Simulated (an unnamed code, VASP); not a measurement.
**O in VASP and in the unnamed code**

```
O
1.0
    15.00000    0.00000    0.00000
     0.00000   15.50000    0.00000
     0.00000    0.00000   16.00000
O
2
Direct
  0.46545 0.49901 0.48002
  0.53455 0.50099 0.51998
```

Alike in both runs: functional PBE; dispersion D3(BJ); k mesh 1 × 1 × 1; occupations gaussian, width 0.005 eV; collinear spin.

The unnamed code relaxed the structure, and its values are those at the end. VASP's run is a single point on that final structure, the one shown.

|  | VASP | unnamed code |
| --- | --- | --- |
| version | VASP 6.6.1 | unnamed code |
| potentials or method | VASP PAW PBE potentials, release 64 (O) | scalar-relativistic, plane waves, PAW |
| plane-wave cutoff (eV) | 520 | 420 |
| valence electrons in the cell | 12 | 12 |

The unnamed code gave:

```
gap on the k mesh at the Fermi level (eV)                     : 2.29
rms of the force components (eV/Å)                            : 0.000
net moment per atom (μB)                                      : 1.00
size of the moment on the site where the two differ most (μB) : 0.56
```

Question: Estimate VASP's values.

Answer: gap on the k mesh at the Fermi level (eV): 2.31; rms of the force components (eV/Å): 0.661; net moment per atom (μB): 1.00; size of the moment on the site where the two differ most (μB): 0.81.

Site moments also hang on the region over which each program counts them. One of these differences is far larger than is usual between the two programs; its cause wasn't traced.

Noted on VASP's run: the standard files for N, O and F lose accuracy on very short bonds.

How long it took:

|  | VASP | unnamed code |
| --- | --- | --- |
| wall time | not given | 107 s |
| run on | 1 core | 1 thread |
| processor | Intel Xeon Platinum 8559C (Emerald Rapids) | AMD EPYC 7R13 (Zen 3) |
| launch command | `mpirun -np 1 vasp_gam > vasp.out` | `dft run input.yaml --threads 1 --pin off --max-ram 2560MiB --backend cpu --events-out ev --progress --plain --runs-dir out` |

Each run was timed once on a host shared with other jobs, which can slow it. The unnamed code's time covers its whole relaxation, of 6 steps. The unnamed code was a development build. These times show the scale of the cost.
